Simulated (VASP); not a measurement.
AgCl:

```
Ag Cl
1.0
     3.53000    0.00000    0.00000
     0.00000    4.01100    0.00000
    -0.97255    0.00000    5.15201
Ag Cl
2 2
Direct
  0.15700 0.25000 0.21000
  0.84300 0.75000 0.79000
  0.30800 0.25000 0.70500
  0.69200 0.75000 0.29500
```

Base run:

- Program: VASP 6.6.1
- Functional: PBEsol
- Potentials or basis: VASP PAW PBE potentials, release 64 (Ag, Cl)
- Cutoff: 500 eV
- k mesh: 5 × 4 × 3
- Occupations: gaussian, width 0.01 eV
- Spin: no spin polarisation

Its results: band gap on the k mesh 0.71 eV (least direct gap 2.27 eV); pressure 4.6 GPa; largest force 0.842 eV/Å.

Q: The run is repeated on the same cell with these changes: functional from PBEsol to LDA; potentials or basis from VASP PAW PBE potentials, release 64 (Ag, Cl) to VASP PAW LDA potentials, release 64 (Ag, Cl). What comes out?

A: Band gap on the k mesh 0.64 eV (least direct gap 2.21 eV); pressure 1.2 GPa; largest force 0.831 eV/Å.

Caveats: semilocal functionals underestimate gaps, and a narrow one can read as zero; the cell stands under pressure (at least some runs); the PAW data sets were made with another functional, which shifts forces and pressure a little (at least some runs).

A k mesh can miss the band edges.

Wall-clock times with 4 atoms in the input: LDA single point, 25 s; PBEsol single point, 33 s. They ran on one MPI rank of Intel Xeon Platinum 8488C (Sapphire Rapids). Launch command: `mpirun -np 1 vasp_std > vasp.out`. This isn't a like-for-like benchmark. The hosts were shared with other jobs, which can slow a run.
